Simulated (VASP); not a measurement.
# ZrB (I4mm) in VASP: further runs

The runs below take ZrB through single point, with PBE.

All numbers are computed with VASP 6.6.1; they aren't measurements. Logs are shortened: lines on timing, memory, paths and dates and some standing lists are left out, and cuts for length are marked.

### Step 1. The cell of the first run

It takes space group I4mm (No. 107, tetragonal). The conventional cell has a = 3.474 Å, b = 3.474 Å, c = 4.913 Å, α = 90.00°, β = 90.00°, γ = 90.00°. Within 3.2 Å of Zr (site symmetry 4mm) lie 6 B at 2.43 to 2.48 Å. Within 3.2 Å of B (site symmetry 4mm) lie 6 Zr at 2.43 to 2.48 Å.

### Step 2. Single point, PBE

INCAR

```
SYSTEM = ZrB
PREC = Accurate
ENCUT = 500
EDIFF = 1E-6
ISMEAR = -1
SIGMA = 0.1
LREAL = .FALSE.
LASPH = .TRUE.
NELM = 120
ALGO = Normal
ISIF = 2
LWAVE = .FALSE.
LCHARG = .FALSE.
GGA = PE
NBANDS = 14
GGA_COMPAT = .FALSE.
```

KPOINTS

```
regular mesh
0
G
  11 11 11
  0 0 0
```

POSCAR

```
ZrB
1.0
    0.0000000000      2.4563210000      2.4563210000
    2.4563210000      0.0000000000      2.4563210000
    2.4563210000      2.4563210000      0.0000000000
Zr B
1 1
Direct
    0.5000000000      0.5000000000      0.5000000000
   -0.0050889114     -0.0050889114      0.0050889114
```

Potentials or basis: VASP PAW PBE potentials, release 64 (Zr_sv, B).

The run is started by

```console
$ cat potpaw_PBE.64/Zr_sv/POTCAR potpaw_PBE.64/B/POTCAR > POTCAR
$ mpirun -np 1 vasp_std > vasp.out
```

OUTCAR:

```text
SYSTEM = ZrB
   PREC = Accurate
   ENCUT = 500
   EDIFF = 1E-6
   ISMEAR = -1
   LREAL = .FALSE.
   LASPH = .TRUE.
   NELM = 120
   ISIF = 2
   GGA = PE

 ion  position               nearest neighbor table
   1  0.500  0.500  0.500-   2 2.43   2 2.46   2 2.46   2 2.46   2 2.46   2 2.48
   2  0.995  0.995  0.005-   1 2.43   1 2.46   1 2.46   1 2.46   1 2.46   1 2.48

  LATTYP: Found a face centered cubic cell.
 ALAT       =     4.9126420000

  Lattice vectors:

 A1 = (   0.0000000000,   2.4563210000,   2.4563210000)
 A2 = (   2.4563210000,   0.0000000000,   2.4563210000)
 A3 = (   2.4563210000,   2.4563210000,   0.0000000000)

Analysis of symmetry for initial positions (statically):
=====================================================================
 Subroutine PRICEL returns:
 Original cell was already a primitive cell.

 Routine SETGRP: Setting up the symmetry group for a
 face centered cubic supercell.

 Subroutine GETGRP returns: Found  8 space group operations
 (whereof  8 operations were pure point group operations)
 out of a pool of 48 trial point group operations.

The static configuration has the point symmetry C_4v.

Analysis of symmetry for dynamics (positions and initial velocities):
=====================================================================
 Subroutine PRICEL returns:
 Original cell was already a primitive cell.

 Routine SETGRP: Setting up the symmetry group for a
 face centered cubic supercell.

 Subroutine GETGRP returns: Found  8 space group operations
 (whereof  8 operations were pure point group operations)
 out of a pool of 48 trial point group operations.

The dynamic configuration has the point symmetry C_4v.

 Subroutine INISYM returns: Found  8 space group operations
 (whereof  8 operations are pure point group operations),
 and found     1 'primitive' translations

----------------------------------------------------------------------------------------

                                     Primitive cell

  volume of cell :      29.6405

  direct lattice vectors                    reciprocal lattice vectors
     0.000000000  2.456321000  2.456321000    -0.203556457  0.203556457  0.203556457
     2.456321000  0.000000000  2.456321000     0.203556457 -0.203556457  0.203556457
     2.456321000  2.456321000  0.000000000     0.203556457  0.203556457 -0.203556457

  length of vectors
     3.473762472  3.473762472  3.473762472     0.352570126  0.352570126  0.352570126

  position of ions in fractional coordinates (direct lattice)
     0.500000000  0.500000000  0.500000000
     0.994911089  0.994911089  0.005088911

  ion indices of the primitive-cell ions
   primitive index   ion index
                 1           1
                 2           2

----------------------------------------------------------------------------------------

 KPOINTS: regular mesh

Automatic generation of k-mesh.
 Grid dimensions read from file:
 generate k-points for:   11   11   11

 Generating k-lattice:

  Cartesian coordinates                     Fractional coordinates (reciprocal lattice)
    -0.018505132  0.018505132  0.018505132     0.090909091  0.000000000  0.000000000
     0.018505132 -0.018505132  0.018505132     0.000000000  0.090909091  0.000000000
     0.018505132  0.018505132 -0.018505132     0.000000000  0.000000000  0.090909091

  Length of vectors
     0.032051830  0.032051830  0.032051830

  Shift w.r.t. Gamma in fractional coordinates (k-lattice)
     0.000000000  0.000000000  0.000000000

 Subroutine IBZKPT returns following result:
 ===========================================

 Found    126 irreducible k-points:

 Following reciprocal coordinates:
            Coordinates               Weight
  0.000000  0.000000  0.000000      1.000000
  0.090909  0.000000  0.000000      8.000000
  0.181818  0.000000  0.000000      8.000000
  0.272727  0.000000  0.000000      8.000000
  0.363636  0.000000  0.000000      8.000000
  0.454545  0.000000  0.000000      8.000000
[... 16 lines left out ...]
 -0.181818  0.090909  0.000000      8.000000
  0.000000 -0.181818  0.090909     16.000000
 [... further k-points ...]
   k-points           NKPTS =    126   k-points in BZ     NKDIM =    126   number of bands    NBANDS=     14
   number of dos      NEDOS =    301   number of ions     NIONS =      2
   total plane-waves  NPLWV =  21952
   dimension x,y,z NGX =    28 NGY =   28 NGZ =   28
   dimension x,y,z NGXF=    56 NGYF=   56 NGZF=   56
   ions per type =               1   1
   NGX,Y,Z   is equivalent  to a cutoff of  13.40, 13.40, 13.40 a.u.
   NGXF,Y,Z  is equivalent  to a cutoff of  26.80, 26.80, 26.80 a.u.
 SYSTEM =  ZrB
   PREC   = accura    normal or accurate (medium, high low for compatibility)
   ISTART =      0    job   : 0-new  1-cont  2-samecut
   ICHARG =      2    charge: 1-file 2-atom 10-const
   ISPIN  =      1    spin polarized calculation?
   LNONCOLLINEAR =      F non collinear calculations
   LSORBIT =      F    spin-orbit coupling
   LASPH  =      T    aspherical Exc in radial PAW
   ENCUT  =  500.0 eV  36.75 Ry    6.06 a.u.   6.33  6.33  6.33*2*pi/ulx,y,z
   NELM   =    120;   NELMIN=  2; NELMDL= -5     # of ELM steps
   EDIFF  = 0.1E-05   stopping-criterion for ELM
   LREAL  =      F    real-space projection
   EDIFFG = 0.1E-04   stopping-criterion for IOM
   NSW    =      0    number of steps for IOM
   IBRION =     -1    ionic relax: 0-MD 1-quasi-New 2-CG
   NFREE  =      0    steps in history (QN), initial steepest desc. (CG)
   ISIF   =      2    stress and relaxation
   ISYM   =      2    0-nonsym 1-usesym 2-fastsym
   POTIM  = 0.5000    time-step for ionic-motion
   TEBEG  =    0.0;   TEEND  =   0.0 temperature during run
   PSTRESS=    0.0 pullay stress
   NELECT =      15.0000    total number of electrons
   NUPDOWN=      -1.0000    fix difference up-down
   EMIN   =  10.00;   EMAX   =-10.00  energy-range for DOS
   EFERMI =   0.00;   METHOD = LEGACY
   ISMEAR =    -1;   SIGMA  =   0.10  broadening in eV -4-tet -1-fermi 0-gaus
   EFERMI_NEDOS =   21; number of points for ismear=-14 and -15
   IALGO  =     38    algorithm
   IMIX   =      4    mixing-type and parameters
     AMIX     =   0.40;   BMIX     =  1.00
     AMIX_MAG =   1.60;   BMIX_MAG =  1.00
  volume/ion in A,a.u.               =      14.82       100.01
  Fermi-wavevector in a.u.,A,eV,Ry     =   1.304598  2.465333 23.156798  1.701977
  Thomas-Fermi vector in A             =   2.435523
   LORBIT       =      0    0 simple, 1 ext, 2 COOP (PROOUT), +10 PAW based schemes
   GGA     = PE    functional components
   LHFCALC =     F    Hartree Fock is set to
   AEXX    =    0.0000 exact exchange contribution
   IVDW    =     0    specifies the selected vdW correction
   LEPSILON=     F    determine dielectric tensor
   LRPA    =     F    only Hartree local field effects (RPA)
 non-spin polarized calculation
  energy-cutoff  :      500.00
  volume of cell :       29.64
 maximum number of plane-waves:       766
 NGX is ok and might be reduce to    28

 number of electron      15.0000000 magnetization

 Free energy of the ion-electron system (eV)
  ---------------------------------------------------
  ext. energy  EPLUGINS =         0.00000000
  ---------------------------------------------------
  free energy    TOTEN  =       -16.02078699 eV

  energy without entropy =      -15.97963020  energy(sigma->0) =      -16.00020860

 E-fermi :   7.4285     XC(G=0): -11.4506

 val. band max:        7.4281620434   @ k =   0.0000  -0.3636   0.3636
 cond. band min:       7.4401156897   @ k =   0.0909   0.4545   0.2727
 fundamental gap:      0.0119536462
 Fermi energy:         7.4284930294

 k-point     1 :       0.0000    0.0000    0.0000
  band No.  band energies     occupation
      1     -40.1044      2.00000
      2     -17.9321      2.00000
      3     -17.9317      2.00000
      4     -17.9317      2.00000
      5      -0.6224      2.00000
      6       9.1327      0.00000
      7       9.1327      0.00000
      8       9.1419      0.00000
      9      10.4447      0.00000
     10      10.5238      0.00000
     11      10.8288      0.00000
     12      10.8288      0.00000
     13      10.9005      0.00000
     14      18.0708      0.00000

 k-point     2 :       0.0909    0.0000    0.0000
  band No.  band energies     occupation
      1     -40.0999      2.00000
      2     -17.9758      2.00000
      3     -17.9365      2.00000
      4     -17.9362      2.00000
      5      -0.4402      2.00000
      6       8.5558      0.00003
      7       8.9335      0.00000
      8       8.9453      0.00000
      9       9.6926      0.00000
     10       9.7022      0.00000
     11      11.0592      0.00000
     12      12.2130      0.00000
     13      12.2262      0.00000
     14      18.5152      0.00000

 k-point     3 :       0.1818    0.0000    0.0000
  band No.  band energies     occupation
      1     -40.0880      2.00000
      2     -18.0919      2.00000
      3     -17.9484      2.00000
      4     -17.9482      2.00000
      5       0.0795      2.00000
      6       7.4422      0.93154
      7       7.9994      0.00661
      8       8.0053      0.00623
      9       9.9871      0.00000
     10       9.9893      0.00000
     11      11.3895      0.00000
     12      13.9107      0.00000
     13      13.9179      0.00000
     14      18.9644      0.00000

 k-point     4 :       0.2727    0.0000    0.0000
  band No.  band energies     occupation
      1     -40.0723      2.00000
      2     -18.2400      2.00000
      3     -17.9640      2.00000
      4     -17.9638      2.00000
      5       0.8644      2.00000
      6       6.2444      1.99999
      7       7.1620      1.86989
      8       7.1644      1.86689
      9      10.6778      0.00000
     10      10.6789      0.00000
     11      11.7618      0.00000
     12      15.6580      0.00000
     13      15.6631      0.00000
     14      18.3641      0.00000

 k-point     5 :       0.3636    0.0000    0.0000
  band No.  band energies     occupation
      1     -40.0578      2.00000
      2     -18.3726      2.00000
      3     -17.9783      2.00000
      4     -17.9780      2.00000
      5       1.8178      2.00000
      6       5.0840      2.00000
      7       6.5849      1.99957
      8       6.5859      1.99956
      9      11.4849      0.00000
     10      11.4861      0.00000
     11      12.3552      0.00000
[... 276 lines left out ...]
 k-point    22 :       0.0000   -0.2727    0.0909
  band No.  band energies     occupation
      1     -40.0645      2.00000
      2     -18.2844      2.00000
      3     -18.0099      2.00000
      4     -17.9620      2.00000
      5       1.2731      2.00000
      6       5.7558      2.00000
      7       6.8106      1.99586
      8       6.9902      1.97532
      9      10.5817      0.00000
     10      11.3794      0.00000
     11      12.3270      0.00000
     12      15.1535      0.00000
     13      17.1569      0.00000
     14      17.9442      0.00000

 k-point    23 :      -0.1818    0.0909    0.0000
  band No.  band energies     occupation
      1     -40.0798      2.00000
      2     -18.1482      2.00000
      3     -17.9899      2.00000
      4     -17.9453      2.00000
      5       0.4506      2.00000
      6       6.9110      1.98875
      7       7.4547      0.86948
      8       7.5805      0.35898
      9       9.8619      0.00000
     10      10.8205      0.00000
     11      11.8957      0.00000
     12      13.6116      0.00000
     13      15.4971      0.00000
     14      19.0810      0.00000

 k-point    24 :       0.0000   -0.1818    0.0909
  band No.  band energies     occupation
      1     -40.0798      2.00000
      2     -18.1483      2.00000
      3     -17.9895      2.00000
      4     -17.9455      2.00000
      5       0.4507      2.00000
      6       6.9154      1.98825
      7       7.4566      0.86038
      8       7.5708      0.38835
      9       9.8609      0.00000
     10      10.8247      0.00000
     11      11.9065      0.00000
     12      13.5977      0.00000
     13      15.5007      0.00000
     14      19.0810      0.00000

 [... further k-points ...]

------------------------ aborting loop because EDIFF is reached ----------------------------------------

  FORCE on cell =-STRESS in cart. coord.  units (eV):
  Direction    XX          YY          ZZ          XY          YZ          ZX
  --------------------------------------------------------------------------------------
  -------------------------------------------------------------------------------------
  Total       -0.1114746     -0.1114746     -0.0921388      0.0000000      0.0000000      0.0000000
  in kB       -6.0256092     -6.0256092     -4.9804402      0.0000000      0.0000000      0.0000000
  external PRESSURE =      -5.6772195 kB  Pullay stress =       0.0000000 kB

 VOLUME and BASIS-vectors are now :
 -----------------------------------------------------------------------------
  energy-cutoff  :      500.00
  volume of cell :       29.64
      direct lattice vectors                 reciprocal lattice vectors
     0.000000000  2.456321000  2.456321000    -0.203556457  0.203556457  0.203556457
     2.456321000  0.000000000  2.456321000     0.203556457 -0.203556457  0.203556457
     2.456321000  2.456321000  0.000000000     0.203556457  0.203556457 -0.203556457

 POSITION                                       TOTAL-FORCE (eV/Angst)
 -----------------------------------------------------------------------------------
      2.45632      2.45632      2.45632         0.000000      0.000000     -0.162022
      2.45632      2.45632      4.88764         0.000000      0.000000      0.162022
 -----------------------------------------------------------------------------------
    total drift:                                0.000000      0.000000      0.000015

  FREE ENERGIE OF THE ION-ELECTRON SYSTEM (eV)
  ---------------------------------------------------
  free  energy   TOTEN  =       -16.0207869930 eV

  energy  without entropy=      -15.9796302018  energy(sigma->0) =      -16.00020860
```

Run time: 37 s. Hardware: 1 thread of Intel Xeon (Emerald Rapids), shared host; peak memory 0.19 GiB.

What came out:

- Free energy: -16.0208 eV
- Pressure: -0.6 GPa
- Largest force: 0.162 eV/Å
- Band gap on the k mesh: zero (an odd number of electrons rules out a gap without spin polarisation)

Forces in eV/Å, atoms in the order of the input:
```
Zr   0.000  0.000 -0.162
B    0.000  0.000  0.162
```

Levels at points of the mesh, in eV from the Fermi level:
| k point | band 4 | band 5 | band 6 | band 7 | band 8 | band 9 | band 10 | band 11 | band 12 | band 13 |
| --- | --- | --- | --- | --- | --- | --- | --- | --- | --- | --- |
| (0.00, 0.00, 0.00) | -25.36 | -8.05 | 1.70 | 1.70 | 1.71 | 3.02 | 3.10 | 3.40 | 3.40 | 3.47 |

Caveat: an odd number of electrons without spin polarisation forces a metal; a magnetic or distorted state may lie lower.

### Step 3. Single point, PBE

INCAR

```
PREC     = Accurate       # precision mode
ENCUT    = 500            # plane-wave cutoff, eV
EDIFF    = 1E-6           # SCF threshold, eV
ISMEAR   = -1             # smearing method
SIGMA    = 0.1            # smearing width, eV
LREAL    = False          # projectors in reciprocal space
LASPH    = True           # aspherical terms in the spheres
NELM     = 120            # most SCF steps
ALGO     = Normal         # electronic algorithm
ISIF     = 2              # what is computed and relaxed
LWAVE    = False          # write WAVECAR
LCHARG   = True           # write CHGCAR
GGA      = PE             # functional
LELF     = True           # ELF
LVHAR    = True         
NBANDS   = 14             # bands
GGA_COMPAT= False
```

KPOINTS

```
regular mesh
0
Gamma
  11 11 11
```

POSCAR: that of step 2 with these lines changed.

```diff
@@ -9,2 +9,2 @@
     0.5000000000      0.5000000000      0.5000000000
-   -0.0050889114     -0.0050889114      0.0050889114
+    0.0101778228      0.0101778228     -0.0101778228
```

Potentials or basis: VASP PAW PBE potentials, release 64 (Zr_sv, B).

The run is started by

```console
$ cat potpaw_PBE.64/Zr_sv/POTCAR potpaw_PBE.64/B/POTCAR > POTCAR
$ mpirun -np 1 vasp_std > vasp.out
```

Wall time 84 s (1 thread of Intel Xeon 8481C, shared host); peak memory 0.19 GiB.

It converged, with:

| Property | Result |
| --- | --- |
| Free energy | -16.0147 eV |
| Pressure | -0.5 GPa |
| Largest force | 0.326 eV/Å |
| Band gap on the k mesh | zero (an odd number of electrons rules out a gap without spin polarisation) |

Forces in eV/Å, atoms in the order of the input:
```
Zr   0.000  0.000  0.326
B    0.000  0.000 -0.326
```

Stress tensor (GPa, compression positive):
```
-0.63  0.00  0.00
 0.00 -0.63  0.00
 0.00  0.00 -0.21
```

Levels at points of the mesh, in eV from the Fermi level:
```tsv
k point	band 4	band 5	band 6	band 7	band 8	band 9	band 10	band 11	band 12	band 13
(0.00, 0.00, 0.00)	-25.36	-8.05	1.68	1.68	1.71	2.87	3.10	3.43	3.43	3.63
```

Caveat: an odd number of electrons without spin polarisation forces a metal; a magnetic or distorted state may lie lower.
